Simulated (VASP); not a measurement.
Input of a VASP 6.6.1 run:

Contents of INCAR:

```
PREC = Accurate
ENCUT = 520
EDIFF = 1E-6
ISMEAR = 0
SIGMA = 0.1
LREAL = False
LASPH = True
NELM = 100
ALGO = Normal
ISIF = 2
LWAVE = False
LCHARG = True
GGA = PE
LELF = True
LVHAR = True
NBANDS = 42
```

Contents of KPOINTS:

```
regular mesh
0
Gamma
  6 6 13
```

Contents of POSCAR:

```
TaN
1.0
    6.2432735681      0.0000000000      0.0000000000
   -3.1216367840      5.4068335127      0.0000000000
   -1.5608183920      0.9011389188      2.5521201403
Ta N
4 4
Direct
    0.2500000000      0.2500000000      0.5000000000
    0.7500000000      0.2500000000      0.5000000000
    0.2500000000      0.7500000000      0.5000000000
    0.7500000000      0.7500000000      0.5000000000
    0.0000000000      0.5000000000      0.0000000000
    0.5000000000      0.5000000000      0.0000000000
    0.0000000000      0.0000000000      0.0000000000
    0.5000000000      0.0000000000      0.0000000000
```

Potentials or basis: VASP PAW PBE potentials, release 64 (Ta_pv, N).

Command:

```bash
$ cat potpaw_PBE.64/Ta_pv/POTCAR potpaw_PBE.64/N/POTCAR > POTCAR
$ mpirun -np 1 vasp_std > vasp.out
```

Task: What does it give for the pressure?

Result: 0.9 GPa.

Task: Predict the band gap on the k mesh.

Result: Zero (bands 32 and 33 overlap by 2.82 eV).

Stress tensor (GPa, compression positive):
```
 1.11  0.12  0.36
 0.12  1.24 -0.21
 0.36 -0.21  0.27
```

Caveat: spin-orbit coupling is left out, which moves the levels of the heavy elements.

Cost: the PBE single point behind this (8 atoms in its input) took 5.4 min of wall time on one MPI rank of Intel Xeon 6975P-C (Granite Rapids). The host was shared with other jobs.
